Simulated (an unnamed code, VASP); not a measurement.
# B: VASP beside the unnamed code

```xyz
3
Lattice="2.8681 0.0000 0.0000 -1.4340 2.4838 0.0000 0.0000 0.0000 2.8247" Properties=species:S:1:pos:R:3 pbc="T T T"
B     0.0000    0.0000    0.0000
B     0.0000    1.6559    1.4123
B     1.4340    0.8279    1.4123
```

Alike in both runs: task single point; functional LDA; k mesh 14 × 14 × 13; occupations fermi-dirac, width 0.1 eV; no spin polarisation.

```csv
,VASP,unnamed code
version,VASP 6.6.1,unnamed code
potentials or method,"VASP PAW LDA potentials, release 64 (B), cutoff 520 eV","plane waves (420 eV) with PAW, scalar-relativistic"
valence electrons in the cell,9,9
```

```csv
,VASP,unnamed code,unnamed code less VASP
pressure (GPa),-8.7,-9.0,-0.27
"traceless stress, the component that is largest in VASP (GPa)",2.93,3.04,+0.113
```

LDA's correlation is that of Perdew and Zunger in VASP and of Perdew and Wang (1992) in the unnamed code.
